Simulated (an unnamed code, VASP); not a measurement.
# One calculation of GaN, two programs

The input POSCAR:

```
GaN
1.0
   -0.0727059848      2.1201498589      2.1201498589
    2.1201498589     -0.0727059848      2.1201498589
    2.1201498589      2.1201498589     -0.0727059848
Ga N
1 1
Direct
    0.0000000000      0.0000000000      0.0000000000
    0.5000000000      0.5000000000      0.5000000000
```

INCAR.step1

```
PREC = Accurate ; ENCUT = 520
ISMEAR = -1 ; SIGMA = 0.02
LREAL = F ; LASPH = T
NELM = 150 ; MAGMOM = 0 0 0 0 0 0
LSORBIT = T ; GGA_COMPAT = F
NBANDS = 30 ; GGA = PE
ALGO = Normal ; EDIFF = 1E-4
LWAVE = T ; LCHARG = F
```

File INCAR.step2:

```
PREC = Accurate ; ENCUT = 520
EDIFF = 1E-6 ; ISMEAR = -1
SIGMA = 0.02 ; LREAL = F
LASPH = T ; NELM = 150
ALGO = Normal ; ISIF = 2
LWAVE = F ; LCHARG = F
MAGMOM = 0 0 0 0 0 0 ; LORBIT = 11
LSORBIT = T ; GGA_COMPAT = F
LORBMOM = T ; METAGGA = R2SCAN
LMIXTAU = T ; NBANDS = 30
ISTART = 1
```

File KPOINTS:

```
Automatic mesh
0
Gamma
  10 10 10
```

Input for the unnamed code:

```yaml
crystal:
  lattice:
    - [-0.0727059848, 2.1201498589, 2.1201498589]
    - [2.1201498589, -0.0727059848, 2.1201498589]
    - [2.1201498589, 2.1201498589, -0.0727059848]
  atoms:
    - { symbol: Ga, position: [0.0, 0.0, 0.0] }
    - { symbol: "N", position: [0.5, 0.5, 0.5] }
kpoints:
  mp_grid: { grid: [10, 10, 10] }
  band_path:
    path:
      - [0.0, 0.0, 0.0]
      - [0.5, 0.0, 0.5]
      - [0.625, 0.25, 0.625]
      - [0.375, 0.375, 0.75]
      - [0.5, 0.5, 0.5]
      - [0.5, 0.25, 0.75]
      - [0.0, 0.169271, -0.169271]
      - [0.0, 0.5, 0.5]
    npoints: 1
hamiltonian:
  xc: r2scan
scf:
  occupations: { method: fermi_dirac, width: 0.02 }
  n_extra_bands: 8
magnetization:
  noncollinear: true
  spin_orbit: true
output:
  forces: true
  stress: true
  eigenvalues: true
  write_density: true
  write_potential: true
  elf: true
  volumetric_format: npy
```

Change from the starting cell: epitaxial_111 strain +4.0%.

Alike in both runs: task single point; functional r2SCAN; k mesh 10 × 10 × 10; occupations fermi-dirac, width 0.02 eV; non-collinear spin, spin-orbit coupling.

|  | VASP | unnamed code |
| --- | --- | --- |
| version | VASP 6.6.1 | unnamed code |
| potentials or method | VASP PAW PBE potentials, release 64 (Ga_d, N) | plane waves, PAW |
| plane-wave cutoff (eV) | 520 | 500 |
| valence electrons in the cell | 18 | 18 |

The unnamed code gave:

| Property | Result |
| --- | --- |
| pressure (GPa) | -13.8 |
| traceless stress, the component that is largest in VASP (GPa) | 6.90 |

Question: What did VASP give for the same quantities?

Answer: Pressure (GPa): -13.1; traceless stress, the component that is largest in VASP (GPa): 6.90.

VASP's potentials were made for PBE, not for r2SCAN.

How long it took:

- unnamed code: 27 s of wall time on 1 NVIDIA H100 GPU, with 2 threads of an AMD EPYC 7R13 (Zen 3).

Each run was timed once on a host shared with other jobs, which can slow it. A run may also have computed things that aren't shown. The unnamed code was a development build.
